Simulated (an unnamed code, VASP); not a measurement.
# BaZrS3 in VASP and in the unnamed code

```
CELL_PARAMETERS angstrom
7.16294 0.00000 0.00000
0.00000 10.03022 0.00000
0.00000 0.00000 7.03081
ATOMIC_POSITIONS crystal
Ba 0.05139 0.25000 0.01116
Ba 0.44861 0.75000 0.51116
Ba 0.55139 0.25000 0.48884
Ba 0.94861 0.75000 0.98884
Zr 0.00000 0.00000 0.50000
Zr 0.50000 0.00000 0.00000
Zr 0.50000 0.50000 0.00000
Zr 0.00000 0.50000 0.50000
S 0.99294 0.25000 0.56493
S 0.50706 0.75000 0.06493
S 0.49294 0.25000 0.93507
S 0.00706 0.75000 0.43507
S 0.21022 0.96587 0.78995
S 0.28978 0.03413 0.28995
S 0.71022 0.53413 0.71005
S 0.78978 0.46587 0.21005
S 0.78978 0.03413 0.21005
S 0.71022 0.96587 0.71005
S 0.28978 0.46587 0.28995
S 0.21022 0.53413 0.78995
```

Alike in both runs: functional PBE; k mesh 4 × 4 × 4; occupations gaussian, width 0.02 eV; no spin polarisation.

The unnamed code relaxed the structure, and its values are those at the end. VASP's run is a single point on that final structure, the one shown.

```csv
,VASP,unnamed code
version,VASP 6.6.1,unnamed code
potentials or method,"VASP PAW PBE potentials, release 64 (Ba_sv, Zr_sv, S)","scalar-relativistic, plane waves, PAW"
plane-wave cutoff (eV),500,420
valence electrons in the cell,160,160
```

```tsv
	VASP	unnamed code	unnamed code less VASP
gap on the k mesh at the Fermi level (eV)	1.06	1.06	0.000
least direct gap on the mesh (eV)	1.06	1.06	0.000
pressure (GPa)	0.3	0.0	-0.33
rms of the force components (eV/Å)	0.015	0.001	-0.0140
```

Neither program's run includes spin-orbit coupling.

How long it took:

- unnamed code: 73 s of wall time on 8 threads of an Intel Xeon Platinum 8488C (Sapphire Rapids), started by `dft run input.yaml --threads 8 --pin off --max-ram 22528MiB --backend cpu --events-out ev --progress --plain --runs-dir out`.

Each time is that of a single run on a shared host, so it is rough. The unnamed code's time covers its whole relaxation, of 5 steps. The unnamed code was a development build. These times show the scale of the cost.
